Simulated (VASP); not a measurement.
# Mn in VASP: notebook

The runs below take Mn through single point, with PBE.

All numbers are computed with VASP 6.6.1; they aren't measurements. Logs are shortened: lines on timing, memory, paths and dates and some standing lists are left out, and cuts for length are marked.

## (1) The cell of the first run

The typed cell holds 2 atoms: a = 3.928 Å, b = 2.673 Å, c = 3.928 Å, α = 70.10°, β = 39.78°, γ = 70.11°.

## (2) Single point, PBE

The input, INCAR:

```
SYSTEM = Mn
ALGO = Normal
EDIFF = 1E-6
ENCUT = 520
GGA = PE
ISIF = 2
ISMEAR = 0
LASPH = .True.
LCHARG = .True.
LELF = .True.
LREAL = .False.
LVHAR = .True.
LWAVE = .False.
NBANDS = 20
NELM = 80
PREC = Accurate
SIGMA = 0.1
```

The input, KPOINTS:

```
k-points
0
Gamma
  8 8 8
  0 0 0
```

The input, POSCAR:

```
Mn
1.0
    0.0000000000      3.4430467377      1.8896405588
    1.8902424323      0.0000000000      1.8896405588
    1.8902424323      3.4430467377      0.0000000000
Mn
2
Direct
    0.1549506814      0.8450493186      0.1549506814
    0.8450493186      0.1549506814      0.8450493186
```

Potentials or basis: VASP PAW PBE potentials, release 64 (Mn_pv).

Started as:

```bash
$ cat potpaw_PBE.64/Mn_pv/POTCAR > POTCAR
$ mpirun -np 1 vasp_std > vasp.out
```

OUTCAR:

```text
SYSTEM = Mn
   EDIFF = 1E-6
   ENCUT = 520
   GGA = PE
   ISIF = 2
   ISMEAR = 0
   LASPH = .True.
   LREAL = .False.
   NELM = 80
   PREC = Accurate

 ion  position               nearest neighbor table
   1  0.155  0.845  0.155-   2 2.13   2 2.30   2 2.30   2 2.30   2 2.30
   2  0.845  0.155  0.845-   1 2.13   1 2.30   1 2.30   1 2.30   1 2.30

  LATTYP: Found a face centered orthorhombic cell.
 ALAT       =     3.7792811176
 B/A-ratio  =     1.0003185122
 C/A-ratio  =     1.8220643718

  Lattice vectors:

 A1 = (   1.8902424323,   3.4430467377,   0.0000000000)
 A2 = (   0.0000000000,   3.4430467377,   1.8896405588)
 A3 = (   1.8902424323,   0.0000000000,   1.8896405588)

Analysis of symmetry for initial positions (statically):
=====================================================================
 Subroutine PRICEL returns:
 Original cell was already a primitive cell.

 Routine SETGRP: Setting up the symmetry group for a
 face centered orthorhombic supercell.

 Subroutine GETGRP returns: Found  8 space group operations
 (whereof  8 operations were pure point group operations)
 out of a pool of  8 trial point group operations.

The static configuration has the point symmetry D_2h.

Analysis of symmetry for dynamics (positions and initial velocities):
=====================================================================
 Subroutine PRICEL returns:
 Original cell was already a primitive cell.

 Routine SETGRP: Setting up the symmetry group for a
 face centered orthorhombic supercell.

 Subroutine GETGRP returns: Found  8 space group operations
 (whereof  8 operations were pure point group operations)
 out of a pool of  8 trial point group operations.

The dynamic configuration has the point symmetry D_2h.

 Subroutine INISYM returns: Found  8 space group operations
 (whereof  8 operations are pure point group operations),
 and found     1 'primitive' translations

----------------------------------------------------------------------------------------

                                     Primitive cell

  volume of cell :      24.5963

  direct lattice vectors                    reciprocal lattice vectors
     0.000000000  3.443046738  1.889640559    -0.264516335  0.145220219  0.264600586
     1.890242432  0.000000000  1.889640559     0.264516335 -0.145220219  0.264600586
     1.890242432  3.443046738  0.000000000     0.264516335  0.145220219 -0.264600586

  length of vectors
[... 72 lines left out ...]
 SYSTEM =  Mn
   PREC   = accura    normal or accurate (medium, high low for compatibility)
   ISTART =      0    job   : 0-new  1-cont  2-samecut
   ICHARG =      2    charge: 1-file 2-atom 10-const
   ISPIN  =      1    spin polarized calculation?
   LNONCOLLINEAR =      F non collinear calculations
   LSORBIT =      F    spin-orbit coupling
   LASPH  =      T    aspherical Exc in radial PAW
   ENCUT  =  520.0 eV  38.22 Ry    6.18 a.u.   7.30  4.97  7.30*2*pi/ulx,y,z
   NELM   =     80;   NELMIN=  2; NELMDL= -5     # of ELM steps
   EDIFF  = 0.1E-05   stopping-criterion for ELM
   LREAL  =      F    real-space projection
   EDIFFG = 0.1E-04   stopping-criterion for IOM
   NSW    =      0    number of steps for IOM
   IBRION =     -1    ionic relax: 0-MD 1-quasi-New 2-CG
   NFREE  =      0    steps in history (QN), initial steepest desc. (CG)
   ISIF   =      2    stress and relaxation
   ISYM   =      2    0-nonsym 1-usesym 2-fastsym
   POTIM  = 0.5000    time-step for ionic-motion
   TEBEG  =    0.0;   TEEND  =   0.0 temperature during run
   PSTRESS=    0.0 pullay stress
   NELECT =      26.0000    total number of electrons
   NUPDOWN=      -1.0000    fix difference up-down
   EMIN   =  10.00;   EMAX   =-10.00  energy-range for DOS
   EFERMI =   0.00;   METHOD = LEGACY
   ISMEAR =     0;   SIGMA  =   0.10  broadening in eV -4-tet -1-fermi 0-gaus
   EFERMI_NEDOS =   21; number of points for ismear=-14 and -15
   IALGO  =     38    algorithm
   IMIX   =      4    mixing-type and parameters
     AMIX     =   0.40;   BMIX     =  1.00
     AMIX_MAG =   1.60;   BMIX_MAG =  1.00
  volume/ion in A,a.u.               =      12.30        82.99
  Fermi-wavevector in a.u.,A,eV,Ry     =   1.667667  3.151434 37.839355  2.781114
  Thomas-Fermi vector in A             =   2.753649
   LORBIT       =      0    0 simple, 1 ext, 2 COOP (PROOUT), +10 PAW based schemes
   GGA     = PE    functional components
   LHFCALC =     F    Hartree Fock is set to
   AEXX    =    0.0000 exact exchange contribution
   IVDW    =     0    specifies the selected vdW correction
   LEPSILON=     F    determine dielectric tensor
   LRPA    =     F    only Hartree local field effects (RPA)
 non-spin polarized calculation
 Gauss-broadening in eV      SIGMA  =   0.10
  energy-cutoff  :      520.00
  volume of cell :       24.60
 maximum number of plane-waves:       669
 NGX is ok and might be reduce to    30

 number of electron      26.0000007 magnetization

 Free energy of the ion-electron system (eV)
  ---------------------------------------------------
  ext. energy  EPLUGINS =         0.00000000
  ---------------------------------------------------
  free energy    TOTEN  =       -16.81873426 eV

  energy without entropy =      -16.80081274  energy(sigma->0) =      -16.80977350

 E-fermi :   8.6726     XC(G=0): -13.0400

 val. band max:        8.6692045255   @ k =   0.2500   0.0000   0.0000
 cond. band min:       8.6728733778   @ k =  -0.2500   0.1250   0.0000
 fundamental gap:      0.0036688523
 Fermi energy:         8.6725646349

 k-point     1 :       0.0000    0.0000    0.0000
  band No.  band energies     occupation
      1     -39.7860      2.00000
      2     -39.2831      2.00000
      3     -39.2826      2.00000
      4     -38.9572      2.00000
      5     -38.9567      2.00000
      6     -38.6628      2.00000
[... 541 lines left out ...]
     19      17.4421      0.00000
     20      23.9119      0.00000

 [... further k-points ...]
[... 5 lines left out ...]
  --------------------------------------------------------------------------------------
  -------------------------------------------------------------------------------------
  Total        0.0001696      0.1126114      0.0022217      0.0000000      0.0000000      0.0000000
  in kB        0.0110445      7.3353926      0.1447196      0.0000000      0.0000000      0.0000000
  external PRESSURE =       2.4970523 kB  Pullay stress =       0.0000000 kB

 VOLUME and BASIS-vectors are now :
 -----------------------------------------------------------------------------
  energy-cutoff  :      520.00
  volume of cell :       24.60
      direct lattice vectors                 reciprocal lattice vectors
     0.000000000  3.443046738  1.889640559    -0.264516335  0.145220219  0.264600586
     1.890242432  0.000000000  1.889640559     0.264516335 -0.145220219  0.264600586
     1.890242432  3.443046738  0.000000000     0.264516335  0.145220219 -0.264600586

 POSITION                                       TOTAL-FORCE (eV/Angst)
 -----------------------------------------------------------------------------------
      1.89024      1.06700      1.88964         0.000000      0.039421      0.000000
      1.89024      5.81909      1.88964         0.000000     -0.039421      0.000000
 -----------------------------------------------------------------------------------
    total drift:                                0.000000     -0.000000      0.000000

  FREE ENERGIE OF THE ION-ELECTRON SYSTEM (eV)
  ---------------------------------------------------
  free  energy   TOTEN  =       -16.8187342604 eV

  energy  without entropy=      -16.8008127393  energy(sigma->0) =      -16.80977350
```

OSZICAR:

```text
N       E                     dE             d eps       ncg     rms          rms(c)
DAV:   1     0.255823096866E+03    0.25582E+03   -0.15832E+04  3808   0.179E+03
DAV:   2    -0.958388123620E+01   -0.26541E+03   -0.25731E+03  3812   0.458E+02
DAV:   3    -0.191470857137E+02   -0.95632E+01   -0.94649E+01  4060   0.104E+02
DAV:   4    -0.192552432975E+02   -0.10816E+00   -0.10815E+00  4052   0.108E+01
DAV:   5    -0.192576454194E+02   -0.24021E-02   -0.24021E-02  4016   0.162E+00    0.160E+01
DAV:   6    -0.169632341747E+02    0.22944E+01   -0.12624E+01  4076   0.449E+01    0.271E+00
DAV:   7    -0.168361827205E+02    0.12705E+00   -0.64575E-01  4036   0.101E+01    0.137E+00
DAV:   8    -0.168199494809E+02    0.16233E-01   -0.24357E-02  3940   0.156E+00    0.438E-01
DAV:   9    -0.168187592765E+02    0.11902E-02   -0.18625E-03  3996   0.684E-01    0.119E-01
DAV:  10    -0.168187408678E+02    0.18409E-04   -0.25093E-04  4092   0.165E-01    0.197E-02
DAV:  11    -0.168187370930E+02    0.37747E-05   -0.21712E-05  3976   0.984E-02    0.532E-03
DAV:  12    -0.168187354012E+02    0.16918E-05   -0.11050E-06  2220   0.177E-02    0.180E-03
DAV:  13    -0.168187342794E+02    0.11218E-05   -0.21736E-07  1976   0.574E-03    0.447E-04
DAV:  14    -0.168187342604E+02    0.19018E-07   -0.40743E-08  1976   0.244E-03
   1 F= -.16818734E+02 E0= -.16809773E+02  d E =-.179215E-01
```

Wall time 79 s (1 thread of Intel Xeon 8259CL, shared host); peak memory 0.17 GiB.

What came out:

- Free energy: -16.8187 eV
- Pressure: 0.2 GPa
- Largest force: 0.039 eV/Å
- Band gap on the k mesh: zero (bands 13 and 14 overlap by 1.73 eV)

Forces in eV/Å, atoms in the order of the input:
```
Mn   0.000  0.039  0.000
Mn   0.000 -0.039  0.000
```

Caveat: the run has no spin polarisation. Spin polarisation is off, so any magnetic state and its effect on volume and gap are missing.

## (3) Single point, PBE

This run uses another cell than the first one, of the same volume but with other edges.

The input, INCAR:

```
PREC     = Accurate       # precision mode
ENCUT    = 520            # plane-wave cutoff, eV
EDIFF    = 1E-6           # SCF threshold, eV
ISMEAR   = 0              # smearing method
SIGMA    = 0.1            # smearing width, eV
LREAL    = F              # projectors in reciprocal space
LASPH    = T              # aspherical terms in the spheres
NELM     = 60             # most SCF steps
ALGO     = Fast           # electronic algorithm
ISIF     = 2              # what is computed and relaxed
LWAVE    = F              # write WAVECAR
LCHARG   = F              # write CHGCAR
GGA      = PE             # functional
NBANDS   = 20             # bands
```

The input, KPOINTS:

```
regular mesh
0
Gamma
  28 28 28
```

The input, POSCAR:

```
Mn
1.0
   -1.3365669000      1.3365669000      3.4392697630
    1.3365669000     -1.3365669000      3.4392697630
    1.3365669000      1.3365669000     -3.4392697630
Mn
2
Direct
    0.1546369707      0.1546369707      0.0000000000
    0.8453630293      0.8453630293      0.0000000000
```

Potentials or basis: VASP PAW PBE potentials, release 64 (Mn_pv).

Started as:

```bash
$ cat potpaw_PBE.64/Mn_pv/POTCAR > POTCAR
$ mpirun -np 1 vasp_std > vasp.out
```

Wall time 27 min (1 thread of Intel Xeon 8259CL, shared host); peak memory 0.71 GiB.

It converged, with:

* Free energy: -16.8231 eV
* Pressure: 0.2 GPa
* Largest force: 0.025 eV/Å
* Band gap on the k mesh: zero (bands 13 and 14 overlap by 1.77 eV)

Forces on the atoms (eV/Å):
```
Mn   0.000  0.000  0.025
Mn   0.000  0.000 -0.025
```

Stress tensor (GPa, compression positive):
```
-0.06  0.00  0.00
 0.00 -0.06  0.00
 0.00  0.00  0.76
```

Levels at points of the mesh, in eV from the Fermi level:
```tsv
k point	band 9	band 10	band 11	band 12	band 13	band 14	band 15	band 16	band 17	band 18
(0.00, 0.00, 0.00)	-2.75	-1.24	-0.85	-0.44	-0.23	-0.23	0.01	0.01	1.77	6.08
(0.50, 0.00, 0.00)	-2.16	-2.09	-1.74	-1.44	0.30	0.73	1.19	2.05	2.31	3.90
(0.50, 0.50, 0.00)	-2.52	-2.17	-1.73	-0.66	1.30	1.47	1.67	2.02	2.55	7.52
(0.50, 0.50, 0.50)	-3.91	-2.23	-1.53	-1.53	-0.24	-0.08	1.52	1.89	1.89	2.77
```

Caveat: the run has no spin polarisation. Spin polarisation is off, so any magnetic state and its effect on volume and gap are missing.
